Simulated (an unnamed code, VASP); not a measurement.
**Sn in VASP and in the unnamed code**

The input POSCAR:

```
Sn
1.0
   -1.9514913738      1.9514913738      1.9514913738
    1.9514913738     -1.9514913738      1.9514913738
    1.9514913738      1.9514913738     -1.9514913738
Sn
1
Direct
    0.0000000000      0.0000000000      0.0000000000
```

INCAR.step1

```
PREC     = Accurate       # precision mode
ENCUT    = 520            # plane-wave cutoff, eV
ISMEAR   = 0              # smearing method
SIGMA    = 0.15           # smearing width, eV
LREAL    = False          # projectors in reciprocal space
LASPH    = True           # aspherical terms in the spheres
NELM     = 100            # most SCF steps
NBANDS   = 13             # bands
GGA      = PE             # functional
ALGO     = Normal         # electronic algorithm
EDIFF    = 1E-4           # SCF threshold, eV
LWAVE    = True           # write WAVECAR
LCHARG   = False          # write CHGCAR
```

File INCAR.step2:

```
PREC     = Accurate       # precision mode
ENCUT    = 520            # plane-wave cutoff, eV
EDIFF    = 1E-6           # SCF threshold, eV
ISMEAR   = 0              # smearing method
SIGMA    = 0.15           # smearing width, eV
LREAL    = False          # projectors in reciprocal space
LASPH    = True           # aspherical terms in the spheres
NELM     = 100            # most SCF steps
ALGO     = Normal         # electronic algorithm
ISIF     = 2              # what is computed and relaxed
LWAVE    = False          # write WAVECAR
LCHARG   = False          # write CHGCAR
METAGGA  = R2SCAN         # meta-GGA
LMIXTAU  = True         
NBANDS   = 13             # bands
ISTART   = 1
```

The input KPOINTS:

```
regular mesh
0
Gamma
  18 18 18
```

Input for the unnamed code:

```yaml
crystal:
  lattice:
    - [-1.9514913738, 1.9514913738, 1.9514913738]
    - [1.9514913738, -1.9514913738, 1.9514913738]
    - [1.9514913738, 1.9514913738, -1.9514913738]
  atoms:
    - { symbol: Sn, position: [0.0, 0.0, 0.0] }
basis:
  ecutwfc: 500
kpoints:
  mp_grid: { grid: [18, 18, 18] }
hamiltonian:
  xc: r2scan
scf:
  occupations: { method: gaussian, width: 0.15 }
output:
  forces: true
  stress: true
  eigenvalues: true
```

Change from the starting cell: strain +0.030 along x and y, +0.030 along z, atoms carried along.

Alike in both runs: task single point; functional r2SCAN; k mesh 18 × 18 × 18; occupations gaussian, width 0.15 eV; no spin polarisation.

|  | VASP | unnamed code |
| --- | --- | --- |
| version | VASP 6.6.1 | unnamed code |
| potentials or method | VASP PAW PBE potentials, release 64 (Sn_d) | scalar-relativistic, plane waves, PAW |
| plane-wave cutoff (eV) | 520 | 500 |
| valence electrons in the cell | 14 | 14 |

```tsv
	VASP	unnamed code	unnamed code less VASP
gap on the k mesh at the Fermi level (eV)	none	none	-
pressure (GPa)	-4.0	-4.0	+0.04
```

VASP's potentials were made for PBE, not for r2SCAN. A gap of «none» marks a metal or a gap that the smearing closes.

Run times:

- unnamed code: 9.6 s of wall time on 1 thread of an AMD EPYC (Zen 3), started by `dft run input.yaml --threads 1 --pin off --max-ram 2560MiB --backend cpu --events-out ev --progress --plain --runs-dir out`.

Each time is that of a single run on a shared host, so it is rough. A run may also have computed things that aren't shown. The unnamed code was a development build.
